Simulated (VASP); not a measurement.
# Ni (Fm-3m) in VASP: a series of runs, part 2 of 2

VASP 6.6.1. Earlier steps stand in the parts before.

**3. Single point, PBE, collinear spin, ferromagnetic start**

INCAR reads:

```
ALGO = Normal
EDIFF = 1E-7
ENCUT = 520
GGA = PE
ISIF = 2
ISMEAR = -1
ISPIN = 2
LASPH = T
LCHARG = F
LMAXMIX = 4
LORBIT = 11
LREAL = F
LWAVE = F
MAGMOM = 1
NBANDS = 15
NELM = 150
PREC = Accurate
SIGMA = 0.08
```

KPOINTS reads:

```
k-points
0
Gamma
  20 20 20
```

POSCAR reads:

```
Ni
1.0
    0.0000000000      1.6412253035      1.6412253035
    1.6412253035      0.0000000000      1.6412253035
    1.6412253035      1.6412253035      0.0000000000
Ni
1
Direct
    0.0000000000      0.0000000000      0.0000000000
```

Potentials or basis: VASP PAW PBE potentials, release 64 (Ni).

Launch:

```sh
> cat potpaw_PBE.64/Ni/POTCAR > POTCAR
> mpirun -np 1 vasp_std > vasp.out
```

OUTCAR:

```text
EDIFF = 1E-7
   ENCUT = 520
   GGA = PE
   ISIF = 2
   ISMEAR = -1
   ISPIN = 2
   LASPH = T
   LORBIT = 11
   LREAL = F
   NELM = 150
   PREC = Accurate

 ion  position               nearest neighbor table
   1  0.000  0.000  0.000-

  LATTYP: Found a face centered cubic cell.
 ALAT       =     3.2824506070

  Lattice vectors:

 A1 = (   0.0000000000,   1.6412253035,   1.6412253035)
 A2 = (   1.6412253035,   0.0000000000,   1.6412253035)
 A3 = (   1.6412253035,   1.6412253035,   0.0000000000)

Analysis of symmetry for initial positions (statically):
=====================================================================
 Subroutine PRICEL returns:
 Original cell was already a primitive cell.

 Routine SETGRP: Setting up the symmetry group for a
 face centered cubic supercell.

 Subroutine GETGRP returns: Found 48 space group operations
 (whereof 48 operations were pure point group operations)
 out of a pool of 48 trial point group operations.

The static configuration has the point symmetry O_h .

Analysis of symmetry for dynamics (positions and initial velocities):
=====================================================================
 Subroutine PRICEL returns:
 Original cell was already a primitive cell.

 Routine SETGRP: Setting up the symmetry group for a
 face centered cubic supercell.

 Subroutine GETGRP returns: Found 48 space group operations
 (whereof 48 operations were pure point group operations)
 out of a pool of 48 trial point group operations.

The dynamic configuration has the point symmetry O_h .

Analysis of structural, dynamic, and magnetic symmetry:
=====================================================================
 Subroutine PRICEL returns:
 Original cell was already a primitive cell.

 Routine SETGRP: Setting up the symmetry group for a
 face centered cubic supercell.

 Subroutine GETGRP returns: Found 48 space group operations
 (whereof 48 operations were pure point group operations)
 out of a pool of 48 trial point group operations.

The overall configuration has the point symmetry O_h .

 Subroutine INISYM returns: Found 48 space group operations
 (whereof 48 operations are pure point group operations),
 and found     1 'primitive' translations

----------------------------------------------------------------------------------------

                                     Primitive cell

  volume of cell :       8.8417

  direct lattice vectors                    reciprocal lattice vectors
     0.000000000  1.641225303  1.641225303    -0.304650433  0.304650433  0.304650433
     1.641225303  0.000000000  1.641225303     0.304650433 -0.304650433  0.304650433
     1.641225303  1.641225303  0.000000000     0.304650433  0.304650433 -0.304650433

  length of vectors
     2.321043083  2.321043083  2.321043083     0.527670029  0.527670029  0.527670029

  position of ions in fractional coordinates (direct lattice)
     0.000000000  0.000000000  0.000000000

  ion indices of the primitive-cell ions
   primitive index   ion index
                 1           1

----------------------------------------------------------------------------------------

 KPOINTS: k-points

Automatic generation of k-mesh.
 Grid dimensions read from file:
 generate k-points for:   20   20   20

[... 71 lines left out ...]
   POTIM  = 0.5000    time-step for ionic-motion
   TEBEG  =    0.0;   TEEND  =   0.0 temperature during run
   PSTRESS=    0.0 pullay stress
   NELECT =      10.0000    total number of electrons
   NUPDOWN=      -1.0000    fix difference up-down
   EMIN   =  10.00;   EMAX   =-10.00  energy-range for DOS
   EFERMI =   0.00;   METHOD = LEGACY
   ISMEAR =    -1;   SIGMA  =   0.08  broadening in eV -4-tet -1-fermi 0-gaus
   EFERMI_NEDOS =   21; number of points for ismear=-14 and -15
   IALGO  =     38    algorithm
   IMIX   =      4    mixing-type and parameters
     AMIX     =   0.40;   BMIX     =  1.00
     AMIX_MAG =   1.60;   BMIX_MAG =  1.00
  volume/ion in A,a.u.               =       8.84        59.67
  Fermi-wavevector in a.u.,A,eV,Ry     =   1.705676  3.223261 39.583862  2.909332
  Thomas-Fermi vector in A             =   2.784853
   LORBIT       =     11    0 simple, 1 ext, 2 COOP (PROOUT), +10 PAW based schemes
   GGA     = PE    functional components
   LHFCALC =     F    Hartree Fock is set to
   AEXX    =    0.0000 exact exchange contribution
   IVDW    =     0    specifies the selected vdW correction
   LEPSILON=     F    determine dielectric tensor
   LRPA    =     F    only Hartree local field effects (RPA)
 spin polarized calculation
  energy-cutoff  :      520.00
  volume of cell :        8.84
 maximum number of plane-waves:       259
 NGX is ok and might be reduce to    18

 number of electron      10.0000000 magnetization       1.0000000

 number of electron       9.9999996 magnetization       0.5652083

 Free energy of the ion-electron system (eV)
  ---------------------------------------------------
  ext. energy  EPLUGINS =         0.00000000
  ---------------------------------------------------
  free energy    TOTEN  =        -5.13252531 eV

  energy without entropy =       -5.10248869  energy(sigma->0) =       -5.11750700

 E-fermi :  12.6491     XC(G=0): -14.5268

 val. band max:       12.6475034075   @ k =  -0.2500   0.1000   0.0000
 cond. band min:      12.6523477873   @ k =   0.3500   0.2000   0.0500
 fundamental gap:      0.0048443798
 Fermi energy:        12.6490911939

 spin component 1

 k-point     1 :       0.0000    0.0000    0.0000
  band No.  band energies     occupation
      1       2.1123      1.00000
      2       9.6523      1.00000
      3       9.6523      1.00000
      4       9.6523      1.00000
      5      11.2141      1.00000
      6      11.2141      1.00000
      7      38.1045      0.00000
      8      43.6457      0.00000
      9      43.6457      0.00000
     10      43.6457      0.00000
     11      47.6122      0.00000
     12      47.6122      0.00000
     13      47.6122      0.00000
     14      49.7768      0.00000
[... 403 lines left out ...]
      4       9.9353      1.00000
      5      11.6942      0.99999
      6      12.1542      0.99795
      7      23.6582      0.00000
      8      36.5144      0.00000
      9      39.9426      0.00000
     10      42.6809      0.00000
     11      44.2798      0.00000
     12      46.3323      0.00000
     13      51.4583      0.00000
     14      57.3787      0.00000
     15      59.1871      0.00000

 [... further k-points ...]

 spin component 2

 k-point     1 :       0.0000    0.0000    0.0000
  band No.  band energies     occupation
      1       2.0985      1.00000
      2      10.3251      1.00000
      3      10.3251      1.00000
      4      10.3251      1.00000
      5      11.7536      0.99999
      6      11.7536      0.99999
      7      37.9923      0.00000
      8      43.6229      0.00000
      9      43.6229      0.00000
     10      43.6229      0.00000
     11      47.7307      0.00000
     12      47.7307      0.00000
     13      47.7307      0.00000
     14      49.6947      0.00000
[... 403 lines left out ...]
      4      10.3704      1.00000
      5      12.3595      0.97391
      6      12.7877      0.15031
      7      23.9194      0.00000
      8      36.4676      0.00000
      9      40.0060      0.00000
     10      42.7868      0.00000
     11      44.3332      0.00000
     12      46.3715      0.00000
     13      51.5702      0.00000
     14      58.5510      0.00000
     15      59.2910      0.00000

 [... further k-points ...]

------------------------ aborting loop because EDIFF is reached ----------------------------------------

  FORCE on cell =-STRESS in cart. coord.  units (eV):
  Direction    XX          YY          ZZ          XY          YZ          ZX
  --------------------------------------------------------------------------------------
  -------------------------------------------------------------------------------------
  Total        3.7444883      3.7444883      3.7444883     -0.0000000      0.0000000      0.0000000
  in kB      678.5290633    678.5290633    678.5290633     -0.0000000      0.0000000      0.0000000
  external PRESSURE =     678.5290633 kB  Pullay stress =       0.0000000 kB

 VOLUME and BASIS-vectors are now :
 -----------------------------------------------------------------------------
  energy-cutoff  :      520.00
  volume of cell :        8.84
      direct lattice vectors                 reciprocal lattice vectors
     0.000000000  1.641225303  1.641225303    -0.304650433  0.304650433  0.304650433
     1.641225303  0.000000000  1.641225303     0.304650433 -0.304650433  0.304650433
     1.641225303  1.641225303  0.000000000     0.304650433  0.304650433 -0.304650433

 POSITION                                       TOTAL-FORCE (eV/Angst)
 -----------------------------------------------------------------------------------
      0.00000      0.00000      0.00000        -0.000000     -0.000000     -0.000000
 -----------------------------------------------------------------------------------
    total drift:                                0.000000      0.000000     -0.000000

  FREE ENERGIE OF THE ION-ELECTRON SYSTEM (eV)
  ---------------------------------------------------
  free  energy   TOTEN  =        -5.1325253065 eV

  energy  without entropy=       -5.1024886873  energy(sigma->0) =       -5.11750700

 total charge

# of ion       s       p       d       tot
------------------------------------------
    1        0.600   0.715   8.453   9.768

 magnetization (x)

# of ion       s       p       d       tot
------------------------------------------
    1       -0.006  -0.025   0.591   0.559
```

OSZICAR:

```text
N       E                     dE             d eps       ncg     rms          rms(c)
DAV:   1     0.333381237999E+02    0.33338E+02   -0.41319E+03 16551   0.902E+02
DAV:   2    -0.480849119693E+01   -0.38147E+02   -0.35552E+02 17068   0.169E+02
DAV:   3    -0.608445196038E+01   -0.12760E+01   -0.12660E+01 19092   0.303E+01
DAV:   4    -0.608959298306E+01   -0.51410E-02   -0.51403E-02 19081   0.185E+00
DAV:   5    -0.608962032757E+01   -0.27345E-04   -0.27344E-04 19636   0.123E-01    0.128E+01
DAV:   6    -0.529906436211E+01    0.79056E+00   -0.86948E+00 21057   0.346E+01    0.492E+00
DAV:   7    -0.515773025954E+01    0.14133E+00   -0.94602E-01 18438   0.106E+01    0.288E+00
DAV:   8    -0.513367076847E+01    0.24059E-01   -0.24639E-02 23635   0.112E+00    0.801E-01
DAV:   9    -0.513272232346E+01    0.94845E-03   -0.68204E-04 23019   0.162E-01    0.233E-01
DAV:  10    -0.513252689907E+01    0.19542E-03   -0.12616E-04 23915   0.558E-02    0.461E-02
DAV:  11    -0.513252525359E+01    0.16455E-05   -0.32093E-05 21932   0.426E-02    0.264E-02
DAV:  12    -0.513252530652E+01   -0.52923E-07   -0.78711E-07 19505   0.852E-03
   1 F= -.51325253E+01 E0= -.51175070E+01  d E =-.300366E-01  mag=     0.5658
```

It took 44 s on 1 thread of Intel Xeon Platinum 8488C (Sapphire Rapids), shared host; peak memory 0.16 GiB.

What came out:

```yaml
Free_energy: -5.1325 eV
Pressure: 67.9 GPa
Net_moment: 0.57 μB per cell
Site_moments: Ni +0.56 μB
Valence_electrons_inside_the_program's_atomic_spheres: Ni 9.77
```

Caveat: the cell stands under pressure.
